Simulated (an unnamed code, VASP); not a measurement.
One calculation of Ge, two programs

The input INCAR:

```
SYSTEM = Ge
ALGO = Normal
EDIFF = 1E-6
ENCUT = 520
GGA = PS
ISIF = 2
ISMEAR = 0
LASPH = .TRUE.
LCHARG = .TRUE.
LELF = .TRUE.
LREAL = .FALSE.
LVHAR = .TRUE.
LWAVE = .FALSE.
NBANDS = 13
NELM = 100
PREC = Accurate
SIGMA = 0.15
```

Contents of KPOINTS:

```
k-points
0
G
  24 24 22
  0 0 0
```

Contents of POSCAR:

```
Ge
1.0
    1.3826056148     -2.6706713159      0.0000000000
    1.3826056148      2.6706713159      0.0000000000
    0.0000000000      0.0000000000      2.6427277819
Ge
1
Direct
    0.5000000000      0.5000000000      0.0000000000
```

Input for the unnamed code:

```yaml
crystal:
  lattice:
    - [1.3826056148, -2.6706713159, 0.0]
    - [1.3826056148, 2.6706713159, 0.0]
    - [0.0, 0.0, 2.6427277819]
  atoms:
    - { symbol: Ge, position: [0.5, 0.5, 0.0] }
basis:
  ecutwfc: 420
kpoints:
  mp_grid: { grid: [24, 24, 22] }
hamiltonian:
  xc: pbesol
scf:
  occupations: { method: gaussian, width: 0.15 }
output:
  forces: true
  stress: true
  eigenvalues: true
  write_density: true
  write_potential: true
  elf: true
  volumetric_format: npy
```

Change from the starting cell: strain +0.0600 x Voigt [0, 1, 0, 0, 0, 0], atoms carried along.

Alike in both runs: task single point; functional PBEsol; k mesh 24 × 24 × 22; occupations gaussian, width 0.15 eV; no spin polarisation.

|  | VASP | unnamed code |
| --- | --- | --- |
| version | VASP 6.6.1 | unnamed code |
| potentials or method | VASP PAW PBE potentials, release 64 (Ge_d) | scalar-relativistic, plane waves, PAW |
| plane-wave cutoff (eV) | 520 | 420 |
| valence electrons in the cell | 14 | 14 |

The unnamed code gave:

```
gap on the k mesh at the Fermi level (eV)                     : none
pressure (GPa)                                                : -3.5
traceless stress, the component that is largest in VASP (GPa) : -2.94
```

Task: What did VASP give for the same quantities?

Result: gap on the k mesh at the Fermi level (eV): none; pressure (GPa): -3.6; traceless stress, the component that is largest in VASP (GPa): -2.92.

VASP's potentials were made for PBE, not for PBEsol. A gap of «none» marks a metal or a gap that the smearing closes.

Cost of the runs:

|  | unnamed code | VASP |
| --- | --- | --- |
| wall time | 26 s | not given |
| run on | 1 thread | 1 core |
| processor | Arm Neoverse V2 | Intel Xeon Platinum 8259CL (Skylake/Cascade Lake) |
| launch command | `dft run input.yaml --threads 1 --pin off --max-ram 2560MiB --backend cpu --events-out ev --progress --plain --runs-dir out` | `mpirun -np 1 vasp_std > vasp.out` |

Each time is that of a single run on a shared host, so it is rough. A time includes anything else that the run computed. The unnamed code was a development build. These times show the scale of the cost.
